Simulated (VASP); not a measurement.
Input of a VASP 6.6.1 run:

Contents of INCAR:

```
ALGO     = Normal         # electronic algorithm
EDIFF    = 1E-7           # SCF threshold, eV
ENCUT    = 520            # plane-wave cutoff, eV
GGA      = PS             # functional
ISIF     = 2              # what is computed and relaxed
ISMEAR   = 0              # smearing method
LASPH    = T              # aspherical terms in the spheres
LCHARG   = F              # write CHGCAR
LREAL    = F              # projectors in reciprocal space
LWAVE    = F              # write WAVECAR
NBANDS   = 26             # bands
NELM     = 60             # most SCF steps
PREC     = Accurate       # precision mode
SIGMA    = 0.02           # smearing width, eV
```

KPOINTS

```
k-points
0
Gamma
  12 12 6
```

POSCAR

```
SiGe
1.0
    3.9396028582      0.0000000000      0.0000000000
   -1.9698014291      3.4117961560      0.0000000000
    0.0000000000      0.0000000000      6.4247913497
Si Ge
2 2
Direct
    0.6666666667      0.3333333333      0.8753921940
    0.3333333333      0.6666666667      0.3753921940
    0.6666666667      0.3333333333      0.4996068060
    0.3333333333      0.6666666667     -0.0003931940
```

Potentials or basis: VASP PAW PBE potentials, release 64 (Si, Ge_d).

Run with:

```console
$ cat potpaw_PBE.64/Si/POTCAR potpaw_PBE.64/Ge_d/POTCAR > POTCAR
$ mpirun -np 1 vasp_std > vasp.out
```

Problem. Predict the pressure.

Solution. -1.3 GPa.

Problem. What does it give for the band gap on the k mesh?

Solution. 0.23 eV.

Stress tensor (GPa, compression positive):
```
-1.96  0.00  0.00
 0.00 -1.96  0.00
 0.00  0.00  0.00
```

Caveat: the cell differs from its parent crystal (biaxial strain in the a-b plane: +1.0 %, then relaxed in part); semilocal functionals underestimate gaps, and a narrow one can read as zero; the PAW data sets were made with another functional, which shifts forces and pressure a little. A k mesh can miss the band edges.

Time and hardware: the PBEsol single point behind this (4 atoms in its input) took 1.9 min on one MPI rank of Intel Xeon Platinum 8375C (Ice Lake). The host was shared with other jobs, which can slow a run.
